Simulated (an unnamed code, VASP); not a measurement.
## Two plane-wave programs on TiSe2

```
Se Ti
1.0
     3.48821    0.00000    0.00000
    -1.74411    3.02088    0.00000
     0.00000    0.00000    5.92285
Se Ti
2 1
Direct
  0.66667 0.33333 0.74480
  0.33333 0.66667 0.25520
  0.00000 0.00000 0.00000
```

Alike in both runs: task single point; functional b88 exchange, pbe correlation; k mesh 9 × 9 × 5; occupations fermi-dirac, width 0.05 eV; no spin polarisation.

|  | VASP | unnamed code |
| --- | --- | --- |
| version | VASP 6.6.1 | unnamed code |
| potentials or method | VASP PAW PBE potentials, release 64 (Se, Ti_sv) | unnamed-code PAW |
| plane-wave cutoff (eV) | 500 | 420 |
| valence electrons in the cell | 24 | 44 |

```csv
,VASP,unnamed code,unnamed code less VASP
gap on the k mesh at the Fermi level (eV),none,none,-
pressure (GPa),5.2,5.1,-0.10
"traceless stress, the component that is largest in VASP (GPa)",0.78,0.77,-0.016
rms of the force components (eV/Å),0.238,0.229,-0.0091
```

VASP's potentials were made for PBE, not for b88 exchange, pbe correlation. Atom by atom the forces differ by 0.009 eV/Å (rms over components). A gap of «none» marks a metal or a gap that the smearing closes. With one functional, cell and mesh, what is left measures potentials, basis and numerics. VASP's potentials hold 24 valence electrons a cell and the unnamed code's 44, so a difference there can come from the potentials and not from the codes.

Time and hardware:

|  | VASP | unnamed code |
| --- | --- | --- |
| wall time | not given | 2.2 s |
| run on | 1 core | 2 threads |
| processor | AMD EPYC 9R45 (Zen 5) | Arm Neoverse V1 |
| launch command | `mpirun -np 1 vasp_std > vasp.out` | `dft run input.yaml --threads 2 --pin off --max-ram 5120MiB --backend cpu --events-out ev --progress --plain --runs-dir out` |

Each run was timed once on a host shared with other jobs, which can slow it. A time includes anything else that the run computed. The unnamed code was a development build. These times show the scale of the cost.
